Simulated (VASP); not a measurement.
Here is a VASP 6.6.1 calculation.

File INCAR:

```
SYSTEM = NiS2F
PREC = Accurate
ENCUT = 520
EDIFF = 1E-6
ISMEAR = 0
SIGMA = 0.1
LREAL = .False.
LASPH = .True.
NELM = 150
ALGO = Normal
ISIF = 2
LWAVE = .False.
LCHARG = .False.
ISPIN = 2
MAGMOM = 0 0 0 1
LORBIT = 11
LMAXMIX = 4
LDIPOL = .True.
IDIPOL = 3
DIPOL = 0.5 0.5 0.324
GGA = PE
IVDW = 12
NBANDS = 26
```

KPOINTS

```
regular mesh
0
Gamma
  9 9 1
  0 0 0
```

File POSCAR:

```
NiS2F
1.0
    3.4866805295      0.0000000000      0.0000000000
   -1.7433402647      3.0195539134      0.0000000000
    0.0000000000      0.0000000000     17.6468138944
Ni S F
1 2 1
Direct
    0.0000000000      0.0000000000      0.2874970506
    0.3333333333      0.6666666667      0.3502928458
    0.3333333333      0.6666666667      0.2266698127
    1.0000000000      1.0000000000      0.4297965275
```

Potentials or basis: VASP PAW PBE potentials, release 64 (Ni, S, F).

Command:

```bash
$ cat potpaw_PBE.64/Ni/POTCAR potpaw_PBE.64/S/POTCAR potpaw_PBE.64/F/POTCAR > POTCAR
$ mpirun -np 1 vasp_std > vasp.out
```

Estimate the largest force.

0.173 eV/Å.

What does it give for the site moments?

Ni +0.07; S +0.04, +0.01; F +0.10 μB.

Estimate the net moment.

0.24 μB per cell.

Forces on the atoms (eV/Å):
```
Ni   0.000  0.000 -0.051
S    0.000  0.000 -0.134
S    0.000  0.000  0.173
F    0.000  0.000  0.012
```

Run time: the PBE+D3(BJ) single point behind this (4 atoms in its input) took 2.2 min (wall time) on one MPI rank of Intel Xeon 6975P-C (Granite Rapids). The host was shared, so the time is rough.
